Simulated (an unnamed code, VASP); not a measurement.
## HC20: VASP beside the unnamed code

```
C H
1.0
     4.92920    0.00000    0.00000
     0.00000    6.80541    0.00000
     0.00000    0.00000   22.23466
C H
20 1
Direct
  0.31229 0.25001 0.17990
  0.81229 0.25001 0.17990
  0.06226 0.25001 0.21191
  0.56226 0.25001 0.21191
  0.18720 0.74999 0.22791
  0.68720 0.74999 0.22791
  0.43717 0.74999 0.25992
  0.93717 0.74999 0.25992
  0.06211 0.25001 0.27592
  0.56211 0.25001 0.27592
  0.31204 0.25001 0.30710
  0.81204 0.25001 0.30710
  0.43711 0.74999 0.33093
  0.93711 0.74999 0.33093
  0.18666 0.74999 0.35655
  0.68666 0.74999 0.35655
  0.31195 0.25001 0.37405
  0.81195 0.25001 0.37405
  0.06217 0.25002 0.40183
  0.56217 0.25002 0.40183
  0.22883 0.75002 0.55025
```

Alike in both runs: task single point; functional PBE; dispersion D3(BJ); k mesh 6 × 4 × 1; occupations gaussian, width 0.1 eV; no spin polarisation.

|  | VASP | unnamed code |
| --- | --- | --- |
| version | VASP 6.6.1 | unnamed code |
| potentials or method | VASP PAW PBE potentials, release 64 (C, H) | scalar-relativistic, plane waves, PAW |
| plane-wave cutoff (eV) | 520 | 420 |
| valence electrons in the cell | 81 | 81 |

The unnamed code gave:

- gap on the k mesh at the Fermi level (eV): none
- rms of the force components (eV/Å): 1.101

Question: Estimate VASP's values.

Answer: gap on the k mesh at the Fermi level (eV): none; rms of the force components (eV/Å): 1.093.

Atom by atom the forces differ by 0.012 eV/Å (rms over components). A gap of «none» marks a metal or a gap that the smearing closes. The unnamed code's warnings: vacuum below fermi.

Run times:

|  | VASP | unnamed code |
| --- | --- | --- |
| wall time | not given | 66 s |
| run on | 1 core | 4 threads |
| processor | virtual AMD Turin | Arm Neoverse N1 |
| launch command | `mpirun -np 1 vasp_std > vasp.out` | `dft run input.yaml --threads 4 --pin off --max-ram 12288MiB --backend cpu --events-out ev --progress --plain --runs-dir out` |

Each run was timed once on a shared host, so it is rough. A time includes anything else that the run computed. The unnamed code was a development build. These times show the scale of the cost.
